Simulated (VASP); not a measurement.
# CuO in VASP: further runs

The runs below take CuO through single point, with PBE, r2SCAN, RPBE.

All numbers are computed with VASP 6.6.1; they aren't measurements. Logs are shortened: lines on timing, memory, paths and dates and some standing lists are left out, and cuts for length are marked.

## Step 1: The cell of the first run

The structure is monoclinic, space group C2/c (No. 15). Conventional cell: a = 4.689 Å, b = 3.427 Å, c = 5.132 Å, α = 90.00°, β = 99.65°, γ = 90.00°. Cu (site symmetry -1) has 4 O at 1.92 to 1.98 Å within 2.5 Å. Within 2.5 Å of O (site symmetry 2) lie 4 Cu at 1.92 to 1.98 Å.

## Step 2: Single point, PBE

The input, INCAR:

```
PREC = Accurate
ENCUT = 820
EDIFF = 1E-6
ISMEAR = -1
SIGMA = 0.05
LREAL = False
LASPH = True
NELM = 120
ALGO = Normal
ISIF = 2
LWAVE = False
LCHARG = False
GGA = PE
NBANDS = 33
GGA_COMPAT = False
```

The input, KPOINTS:

```
regular mesh
0
Gamma
  8 8 5
```

The input, POSCAR:

```
CuO
1.0
    2.3446500000     -1.7134000000      0.0000000000
    2.3446500000      1.7134000000      0.0000000000
   -0.8605543552      0.0000000000      5.0594363927
Cu O
2 2
Direct
    0.4942610872     -0.0057608847      0.5018511947
   -0.0057608847      0.4942610872      0.0018511947
    0.4277212022      0.5607785953      0.7518488053
    0.5607785953      0.4277212022      0.2518488053
```

Potentials or basis: VASP PAW PBE potentials, release 64 (Cu_sv_GW, O).

Run with:

```bash
$ cat potpaw_PBE.64/Cu_sv_GW/POTCAR potpaw_PBE.64/O/POTCAR > POTCAR
$ mpirun -np 1 vasp_std > vasp.out
```

OUTCAR:

```text
PREC = Accurate
   ENCUT = 820
   EDIFF = 1E-6
   ISMEAR = -1
   LREAL = False
   LASPH = True
   NELM = 120
   ISIF = 2
   GGA = PE

 ion  position               nearest neighbor table
   1  0.494  0.994  0.502-   4 1.92   3 1.92   3 1.98   4 1.98
   2  0.994  0.494  0.002-   3 1.92   4 1.92   4 1.98   3 1.98
   3  0.428  0.561  0.752-   2 1.92   1 1.92   1 1.98   2 1.98
   4  0.561  0.428  0.252-   1 1.92   2 1.92   2 1.98   1 1.98

  LATTYP: Found a base centered monoclinic cell.
 ALAT       =     4.6893000000
 B/A-ratio  =     0.7307700510
 C/A-ratio  =     1.0944277397
 COS(beta)  =    -0.1676807457

  Lattice vectors:

 A1 = (   2.3446500000,  -1.7134000000,   0.0000000000)
 A2 = (   2.3446500000,   1.7134000000,   0.0000000000)
 A3 = (  -0.8605543552,   0.0000000000,   5.0594363927)

Analysis of symmetry for initial positions (statically):
=====================================================================
 Subroutine PRICEL returns:
 Original cell was already a primitive cell.

 Routine SETGRP: Setting up the symmetry group for a
 base centered monoclinic supercell.

 Subroutine GETGRP returns: Found  2 space group operations
 (whereof  1 operations were pure point group operations)
 out of a pool of  4 trial point group operations.

The static configuration has the point symmetry C_1 .
 The point group associated with its full space group is C_1h.

Analysis of symmetry for dynamics (positions and initial velocities):
=====================================================================
 Subroutine PRICEL returns:
 Original cell was already a primitive cell.

 Routine SETGRP: Setting up the symmetry group for a
 base centered monoclinic supercell.

 Subroutine GETGRP returns: Found  2 space group operations
 (whereof  1 operations were pure point group operations)
 out of a pool of  4 trial point group operations.

The dynamic configuration has the point symmetry C_1 .
 The point group associated with its full space group is C_1h.

 Subroutine INISYM returns: Found  2 space group operations
 (whereof  1 operations are pure point group operations),
 and found     1 'primitive' translations

----------------------------------------------------------------------------------------

                                     Primitive cell

  volume of cell :      40.6508

  direct lattice vectors                    reciprocal lattice vectors
     2.344650000 -1.713400000  0.000000000     0.213251445 -0.291817439  0.036271720
     2.344650000  1.713400000  0.000000000     0.213251445  0.291817439  0.036271720
    -0.860554355  0.000000000  5.059436393     0.000000000  0.000000000  0.197650474

  length of vectors
     2.903984019  2.903984019  5.132100000     0.363248171  0.363248171  0.197650474

  position of ions in fractional coordinates (direct lattice)
     0.494261087  0.994239115  0.501851195
     0.994239115  0.494261087  0.001851195
     0.427721202  0.560778595  0.751848805
     0.560778595  0.427721202  0.251848805

  ion indices of the primitive-cell ions
   primitive index   ion index
                 1           1
                 2           2
                 3           3
                 4           4

----------------------------------------------------------------------------------------

 KPOINTS: regular mesh

Automatic generation of k-mesh.
 Grid dimensions read from file:
 generate k-points for:    8    8    5

 Generating k-lattice:

  Cartesian coordinates                     Fractional coordinates (reciprocal lattice)
     0.026656431 -0.036477180  0.004533965     0.125000000  0.000000000 -0.000000000
     0.026656431  0.036477180  0.004533965     0.000000000  0.125000000 -0.000000000
     0.000000000  0.000000000  0.039530095     0.000000000  0.000000000  0.200000000

  Length of vectors
     0.045406021  0.045406021  0.039530095

  Shift w.r.t. Gamma in fractional coordinates (k-lattice)
     0.000000000  0.000000000  0.000000000

 Subroutine IBZKPT returns following result:
 ===========================================

 Found     93 irreducible k-points:

 Following reciprocal coordinates:
            Coordinates               Weight
  0.000000  0.000000  0.000000      1.000000
  0.125000  0.000000 -0.000000      4.000000
  0.250000  0.000000 -0.000000      4.000000
  0.375000  0.000000 -0.000000      4.000000
  0.500000  0.000000 -0.000000      2.000000
  0.125000  0.125000 -0.000000      2.000000
[... 16 lines left out ...]
  0.125000  0.000000  0.200000      4.000000
  0.250000  0.000000  0.200000      4.000000
 [... further k-points ...]
   k-points           NKPTS =     93   k-points in BZ     NKDIM =     93   number of bands    NBANDS=     33
   number of dos      NEDOS =    301   number of ions     NIONS =      4
   total plane-waves  NPLWV =  37632
   dimension x,y,z NGX =    28 NGY =   28 NGZ =   48
   dimension x,y,z NGXF=    56 NGYF=   56 NGZF=   96
   ions per type =               2   2
   NGX,Y,Z   is equivalent  to a cutoff of  16.03, 16.03, 15.55 a.u.
   NGXF,Y,Z  is equivalent  to a cutoff of  32.06, 32.06, 31.10 a.u.
 SYSTEM =  unknown system
   PREC   = accura    normal or accurate (medium, high low for compatibility)
   ISTART =      0    job   : 0-new  1-cont  2-samecut
   ICHARG =      2    charge: 1-file 2-atom 10-const
   ISPIN  =      1    spin polarized calculation?
   LNONCOLLINEAR =      F non collinear calculations
   LSORBIT =      F    spin-orbit coupling
   LASPH  =      T    aspherical Exc in radial PAW
   ENCUT  =  820.0 eV  60.27 Ry    7.76 a.u.   6.78  6.78 11.98*2*pi/ulx,y,z
   NELM   =    120;   NELMIN=  2; NELMDL= -5     # of ELM steps
   EDIFF  = 0.1E-05   stopping-criterion for ELM
   LREAL  =      F    real-space projection
   EDIFFG = 0.1E-04   stopping-criterion for IOM
   NSW    =      0    number of steps for IOM
   IBRION =     -1    ionic relax: 0-MD 1-quasi-New 2-CG
   NFREE  =      0    steps in history (QN), initial steepest desc. (CG)
   ISIF   =      2    stress and relaxation
   ISYM   =      2    0-nonsym 1-usesym 2-fastsym
   POTIM  = 0.5000    time-step for ionic-motion
   TEBEG  =    0.0;   TEEND  =   0.0 temperature during run
   PSTRESS=    0.0 pullay stress
   NELECT =      50.0000    total number of electrons
   NUPDOWN=      -1.0000    fix difference up-down
   EMIN   =  10.00;   EMAX   =-10.00  energy-range for DOS
   EFERMI =   0.00;   METHOD = LEGACY
   ISMEAR =    -1;   SIGMA  =   0.05  broadening in eV -4-tet -1-fermi 0-gaus
   EFERMI_NEDOS =   21; number of points for ismear=-14 and -15
   IALGO  =     38    algorithm
   IMIX   =      4    mixing-type and parameters
     AMIX     =   0.40;   BMIX     =  1.00
     AMIX_MAG =   1.60;   BMIX_MAG =  1.00
  volume/ion in A,a.u.               =      10.16        68.58
  Fermi-wavevector in a.u.,A,eV,Ry     =   1.754050  3.314673 41.860907  3.076690
  Thomas-Fermi vector in A             =   2.824066
   LORBIT       =      0    0 simple, 1 ext, 2 COOP (PROOUT), +10 PAW based schemes
   GGA     = PE    functional components
   LHFCALC =     F    Hartree Fock is set to
   AEXX    =    0.0000 exact exchange contribution
   IVDW    =     0    specifies the selected vdW correction
   LEPSILON=     F    determine dielectric tensor
   LRPA    =     F    only Hartree local field effects (RPA)
 non-spin polarized calculation
  energy-cutoff  :      820.00
  volume of cell :       40.65
 maximum number of plane-waves:      2182
   NGX = 13   NGY = 13   NGZ = 23

 number of electron      49.9999988 magnetization

 Free energy of the ion-electron system (eV)
  ---------------------------------------------------
  ext. energy  EPLUGINS =         0.00000000
  ---------------------------------------------------
  free energy    TOTEN  =       -19.71606259 eV

  energy without entropy =      -19.69847738  energy(sigma->0) =      -19.70726998

 E-fermi :   5.7567     XC(G=0): -12.2599

 val. band max:        5.7489020039   @ k =   0.3750   0.0000  -0.0000
 cond. band min:       5.7584137484   @ k =  -0.3750   0.3750   0.4000
 fundamental gap:      0.0095117444
 Fermi energy:         5.7567474970

 k-point     1 :       0.0000    0.0000    0.0000
  band No.  band energies     occupation
      1    -106.8996      2.00000
      2    -106.8990      2.00000
      3     -64.4423      2.00000
      4     -64.4396      2.00000
      5     -64.3773      2.00000
      6     -64.3709      2.00000
[... 25 lines left out ...]
     32      21.8077      0.00000
     33      22.4848      0.00000

 k-point     2 :       0.1250    0.0000   -0.0000
  band No.  band energies     occupation
      1    -106.8995      2.00000
      2    -106.8989      2.00000
      3     -64.4431      2.00000
      4     -64.4402      2.00000
      5     -64.3774      2.00000
      6     -64.3713      2.00000
[... 25 lines left out ...]
     32      21.3521      0.00000
     33      22.5130      0.00000

 k-point     3 :       0.2500    0.0000   -0.0000
  band No.  band energies     occupation
      1    -106.8992      2.00000
      2    -106.8987      2.00000
      3     -64.4459      2.00000
      4     -64.4407      2.00000
      5     -64.3773      2.00000
      6     -64.3725      2.00000
[... 25 lines left out ...]
     32      20.1793      0.00000
     33      21.8515      0.00000

 k-point     4 :       0.3750    0.0000   -0.0000
  band No.  band energies     occupation
      1    -106.8989      2.00000
      2    -106.8987      2.00000
      3     -64.4494      2.00000
      4     -64.4408      2.00000
      5     -64.3769      2.00000
      6     -64.3739      2.00000
[... 673 lines left out ...]
     32      21.0150      0.00000
     33      22.2686      0.00000

 k-point    23 :       0.1250    0.0000    0.2000
  band No.  band energies     occupation
      1    -106.8994      2.00000
      2    -106.8991      2.00000
      3     -64.4426      2.00000
      4     -64.4408      2.00000
      5     -64.3770      2.00000
      6     -64.3719      2.00000
[... 25 lines left out ...]
     32      20.8231      0.00000
     33      21.5869      0.00000

 k-point    24 :       0.2500    0.0000    0.2000
  band No.  band energies     occupation
      1    -106.8992      2.00000
      2    -106.8989      2.00000
      3     -64.4459      2.00000
      4     -64.4410      2.00000
      5     -64.3770      2.00000
      6     -64.3730      2.00000
[... 25 lines left out ...]
     32      20.5109      0.00000
     33      20.9859      0.00000

 [... further k-points ...]

------------------------ aborting loop because EDIFF is reached ----------------------------------------

  FORCE on cell =-STRESS in cart. coord.  units (eV):
  Direction    XX          YY          ZZ          XY          YZ          ZX
  --------------------------------------------------------------------------------------
  -------------------------------------------------------------------------------------
  Total        1.1085585      1.8898064      1.4237177      0.0000000      0.0000000      0.2800521
  in kB       43.6918335     74.4833097     56.1132642      0.0000000      0.0000000     11.0377480
  external PRESSURE =      58.0961358 kB  Pullay stress =       0.0000000 kB

 VOLUME and BASIS-vectors are now :
 -----------------------------------------------------------------------------
  energy-cutoff  :      820.00
  volume of cell :       40.65
      direct lattice vectors                 reciprocal lattice vectors
     2.344650000 -1.713400000  0.000000000     0.213251445 -0.291817439  0.036271720
     2.344650000  1.713400000  0.000000000     0.213251445  0.291817439  0.036271720
    -0.860554355  0.000000000  5.059436393     0.000000000  0.000000000  0.197650474

 POSITION                                       TOTAL-FORCE (eV/Angst)
 -----------------------------------------------------------------------------------
      3.05814      0.85666      2.53908        -0.000062     -0.000223      0.000159
      3.48842     -0.85666      0.00937        -0.000062      0.000223      0.000159
      1.67068      0.22798      3.80393         0.000062      0.012873     -0.000159
      2.10096     -0.22798      1.27421         0.000062     -0.012873     -0.000159
 -----------------------------------------------------------------------------------
    total drift:                               -0.001232      0.000000      0.001217

  FREE ENERGIE OF THE ION-ELECTRON SYSTEM (eV)
  ---------------------------------------------------
  free  energy   TOTEN  =       -19.7160625915 eV

  energy  without entropy=      -19.6984773774  energy(sigma->0) =      -19.70726998
```

It took 3.2 min on 1 thread of Intel Xeon Platinum 8488C (Sapphire Rapids), shared host; peak memory 0.36 GiB.

Results:

- Free energy: -19.7161 eV
- Pressure: 5.8 GPa
- Largest force: 0.013 eV/Å
- Band gap on the k mesh: zero (bands 25 and 26 overlap by 0.49 eV)

Forces in eV/Å, atoms in the order of the input:
```
Cu   0.000  0.000  0.000
Cu   0.000  0.000  0.000
O    0.000  0.013  0.000
O    0.000 -0.013  0.000
```

Caveat: the cell stands under pressure; semilocal functionals underestimate gaps, and a narrow one can read as zero; semilocal functionals often make such compounds metallic where correlation or magnetic order opens a gap, which also shifts bond lengths. With open d or f shells a metallic result of PBE can be an artefact of self-interaction; +U or a hybrid may open a gap.

## Step 3: Single point, PBE

This run uses another cell than the first one, of 10.99 Å³/atom.

INCAR is that of step 2.

KPOINTS is that of step 2.

The input, POSCAR:

```
CuO
1.0
    2.4384360000     -1.7819360000      0.0000000000
    2.4384360000      1.7819360000      0.0000000000
   -0.8949765294      0.0000000000      5.0594363927
Cu O
2 2
Direct
    0.4942436000     -0.0057478223      0.5018504276
   -0.0057478223      0.4942436000      0.0018504276
    0.4405777748      0.5479264475      0.7518495724
    0.5479264475      0.4405777748      0.2518495724
```

Potentials or basis: VASP PAW PBE potentials, release 64 (Cu_sv_GW, O).

Run with:

```bash
$ cat potpaw_PBE.64/Cu_sv_GW/POTCAR potpaw_PBE.64/O/POTCAR > POTCAR
$ mpirun -np 1 vasp_std > vasp.out
```

OUTCAR:

```text
PREC = Accurate
   ENCUT = 820
   EDIFF = 1E-6
   ISMEAR = -1
   LREAL = False
   LASPH = True
   NELM = 120
   ISIF = 2
   GGA = PE

 ion  position               nearest neighbor table
   1  0.494  0.994  0.502-   3 1.94   4 1.94   3 2.04   4 2.04
   2  0.994  0.494  0.002-   4 1.94   3 1.94   4 2.04   3 2.04
   3  0.441  0.548  0.752-   1 1.94   2 1.94   1 2.04   2 2.04
   4  0.548  0.441  0.252-   2 1.94   1 1.94   2 2.04   1 2.04

  LATTYP: Found a base centered monoclinic cell.
[... 1066 lines left out ...]
  Direction    XX          YY          ZZ          XY          YZ          ZX
  --------------------------------------------------------------------------------------
  -------------------------------------------------------------------------------------
  Total       -2.4156631     -0.3733190     -0.7800408      0.0000000      0.0000000      0.6457818
  in kB      -88.0260779    -13.6036370    -28.4244656      0.0000000      0.0000000     23.5321044
  external PRESSURE =     -43.3513935 kB  Pullay stress =       0.0000000 kB

 VOLUME and BASIS-vectors are now :
 -----------------------------------------------------------------------------
  energy-cutoff  :      820.00
  volume of cell :       43.97
      direct lattice vectors                 reciprocal lattice vectors
     2.438436000 -1.781936000  0.000000000     0.205049466 -0.280593691  0.036271720
     2.438436000  1.781936000  0.000000000     0.205049466  0.280593691  0.036271720
    -0.894976529  0.000000000  5.059436393     0.000000000  0.000000000  0.197650474

 POSITION                                       TOTAL-FORCE (eV/Angst)
 -----------------------------------------------------------------------------------
      3.18046      0.89098      2.53908         0.000597     -0.000544      0.000452
      3.62795     -0.89098      0.00936         0.000597      0.000544      0.000452
      1.73752      0.19129      3.80394        -0.000597      0.009972     -0.000452
      2.18500     -0.19129      1.27422        -0.000597     -0.009972     -0.000452
 -----------------------------------------------------------------------------------
    total drift:                                0.002468     -0.000000      0.002377

  FREE ENERGIE OF THE ION-ELECTRON SYSTEM (eV)
  ---------------------------------------------------
  free  energy   TOTEN  =       -19.7356043974 eV

  energy  without entropy=      -19.7182909281  energy(sigma->0) =      -19.72694766
```

OSZICAR:

```text
N       E                     dE             d eps       ncg     rms          rms(c)
DAV:   1     0.105319313591E+04    0.10532E+04   -0.40547E+04  9659   0.579E+03
DAV:   2     0.871563088113E+02   -0.96604E+03   -0.92828E+03 10215   0.137E+03
DAV:   3    -0.202417989143E+02   -0.10740E+03   -0.10509E+03 11697   0.497E+02
DAV:   4    -0.257587280501E+02   -0.55169E+01   -0.54931E+01 10054   0.131E+02
DAV:   5    -0.259633808900E+02   -0.20465E+00   -0.20451E+00 10612   0.218E+01    0.177E+01
DAV:   6    -0.249513929050E+02    0.10120E+01   -0.50500E+01 10788   0.347E+02    0.176E+01
DAV:   7    -0.196678197891E+02    0.52836E+01   -0.17471E+01  9980   0.291E+02    0.371E+00
DAV:   8    -0.197533159875E+02   -0.85496E-01   -0.15785E+00  9852   0.130E+01    0.190E+00
DAV:   9    -0.197380919258E+02    0.15224E-01   -0.58847E-02 11620   0.117E+01    0.547E-01
DAV:  10    -0.197353374201E+02    0.27545E-02   -0.72458E-03 11388   0.416E+00    0.165E-01
DAV:  11    -0.197356575522E+02   -0.32013E-03   -0.14615E-03 11020   0.608E-01    0.710E-02
DAV:  12    -0.197356032354E+02    0.54317E-04   -0.23219E-04 10492   0.361E-01    0.142E-02
DAV:  13    -0.197356030809E+02    0.15445E-06   -0.24970E-05  9892   0.203E-01    0.683E-03
DAV:  14    -0.197356041211E+02   -0.10402E-05   -0.93337E-07  5236   0.768E-02    0.161E-03
DAV:  15    -0.197356043974E+02   -0.27625E-06   -0.28604E-07  4460   0.272E-02
   1 F= -.19735604E+02 E0= -.19726948E+02  d E =-.173135E-01
```

stdout:

```text
POSCAR found type information on POSCAR CuO
 POSCAR found :  2 types and       4 ions
 scaLAPACK will be used
 LDA part: xc-table for (Slater+PW92), standard interpolation
 POSCAR, INCAR and KPOINTS ok, starting setup
 FFT: planning ... GRIDC
 FFT: planning ... GRID_SOFT
 FFT: planning ... GRID
 WAVECAR not read
 entering main loop
```

Wall time 3.9 min (1 thread of Intel Xeon Platinum 8488C (Sapphire Rapids), shared host); peak memory 0.37 GiB.

What came out:

| Item | Value |
| --- | --- |
| Free energy | -19.7356 eV |
| Pressure | -4.3 GPa |
| Largest force | 0.010 eV/Å |
| Band gap on the k mesh | zero (bands 25 and 26 overlap by 0.57 eV) |

Forces on the atoms (eV/Å):
```
Cu   0.001 -0.001  0.000
Cu   0.001  0.001  0.000
O   -0.001  0.010  0.000
O   -0.001 -0.010  0.000
```

Stress tensor (GPa, compression positive):
```
-8.80  0.00  2.35
 0.00 -1.36  0.00
 2.35  0.00 -2.84
```

Levels at points of the mesh, in eV from the Fermi level:
```
           k point  band 21  band 22  band 23  band 24  band 25  band 26  band 27  band 28  band 29  band 30
(0.00, 0.00, 0.00)    -2.13    -2.12    -2.03    -1.49     0.19     0.91     1.53     5.86     7.77    12.96
(0.50, 0.00, 0.00)    -2.01    -1.53    -1.44    -1.38     0.10     0.32     4.72     5.77     6.44    10.64
(0.50, 0.50, 0.00)    -2.03    -2.00    -1.63    -1.22    -0.75     0.97     3.07     7.00     8.31     9.14
```

Caveat: the stress differs along the axes, from -9 to -1 GPa; semilocal functionals often make such compounds metallic where correlation or magnetic order opens a gap, which also shifts bond lengths. With open d or f shells a metallic result of PBE can be an artefact of self-interaction; +U or a hybrid may open a gap.

[end of part 1 of 2]
